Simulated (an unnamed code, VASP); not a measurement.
## One calculation of Zr3O, two programs

```
Zr O
1.0
     5.77864    0.00000    0.00000
    -2.88932    5.00445    0.00000
     0.00000    0.00000    4.81477
Zr O
6 2
Cartesian
  2.1169 0.0000 0.0000
  1.0585 1.8333 2.4074
  -1.0585 1.8333 0.0000
  3.6617 0.0000 2.4074
  1.8309 3.1712 0.0000
  -1.8309 3.1712 2.4074
  0.0000 3.3363 1.2037
  2.8893 1.6682 3.6111
```

Alike in both runs: task single point; functional PBEsol; k mesh 9 × 9 × 8; occupations gaussian, width 0.15 eV; no spin polarisation.

|  | VASP | unnamed code |
| --- | --- | --- |
| version | VASP 6.6.1 | unnamed code |
| potentials or method | VASP PAW PBE potentials, release 64 (Zr_sv, O) | scalar-relativistic, plane waves, PAW |
| plane-wave cutoff (eV) | 520 | 520 |
| valence electrons in the cell | 84 | 84 |

|  | VASP | unnamed code | unnamed code less VASP |
| --- | --- | --- | --- |
| gap on the k mesh at the Fermi level (eV) | none | none | - |
| pressure (GPa) | 6.9 | 6.7 | -0.21 |
| traceless stress, the component that is largest in VASP (GPa) | 10.77 | 10.74 | -0.027 |
| rms of the force components (eV/Å) | 0.821 | 0.811 | -0.0101 |

VASP's potentials were made for PBE, not for PBEsol, and the unnamed code warns of the same on its side. Atom by atom the forces differ by 0.010 eV/Å (rms over components). A gap of «none» marks a metal or a gap that the smearing closes.

Cost of the runs:

- unnamed code: 10 s of wall time on 4 threads of an Intel Xeon Platinum 8375C (Ice Lake), started by `dft run input.yaml --threads 4 --pin off --max-ram 8192MiB --backend cpu --events-out ev --progress --plain --runs-dir out`.

Each run was timed once on a shared host, so it is rough. A run may also have computed things that aren't shown. The unnamed code was a development build.
